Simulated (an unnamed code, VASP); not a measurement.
# Sn2GeP2 in VASP and in the unnamed code

```
Sn Ge P
1.0
    -2.57020    2.57020    4.42837
     2.57020   -2.57020    4.42837
     2.57020    2.57020   -4.42837
Sn Ge P
2 1 2
Direct
  0.16097 0.16097 0.00000
  0.83903 0.83903 0.00000
  0.50000 0.50000 0.00000
  0.75000 0.25000 0.50000
  0.25000 0.75000 0.50000
```

Alike in both runs: functional PBE; k mesh 10 × 10 × 10; occupations gaussian, width 0.1 eV; no spin polarisation.

The unnamed code relaxed the structure, and its values are those at the end. VASP's run is a single point on that final structure, the one shown.

|  | VASP | unnamed code |
| --- | --- | --- |
| version | VASP 6.6.1 | unnamed code |
| potentials or method | VASP PAW PBE potentials, release 64 (Sn_d, Ge_d, P) | scalar-relativistic, plane waves, PAW |
| plane-wave cutoff (eV) | 520 | 420 |
| valence electrons in the cell | 52 | 52 |

```csv
,VASP,unnamed code,unnamed code less VASP
gap on the k mesh at the Fermi level (eV),none,none,-
pressure (GPa),-0.1,0.0,+0.07
```

A gap of «none» marks a metal or a gap that the smearing closes.

Run times:

|  | VASP | unnamed code |
| --- | --- | --- |
| wall time | not given | 113 s |
| run on | 1 core | 1 thread |
| processor | Intel Xeon Platinum 8488C (Sapphire Rapids) | Arm Neoverse V2 |
| launch command | `mpirun -np 1 vasp_std > vasp.out` | `dft run input.yaml --threads 1 --pin off --max-ram 2560MiB --backend cpu --events-out ev --progress --plain --runs-dir out` |

Each run was timed once on a host shared with other jobs, which can slow it. The unnamed code's time covers its whole relaxation, of 5 steps. The unnamed code was a development build. These times show the scale of the cost.
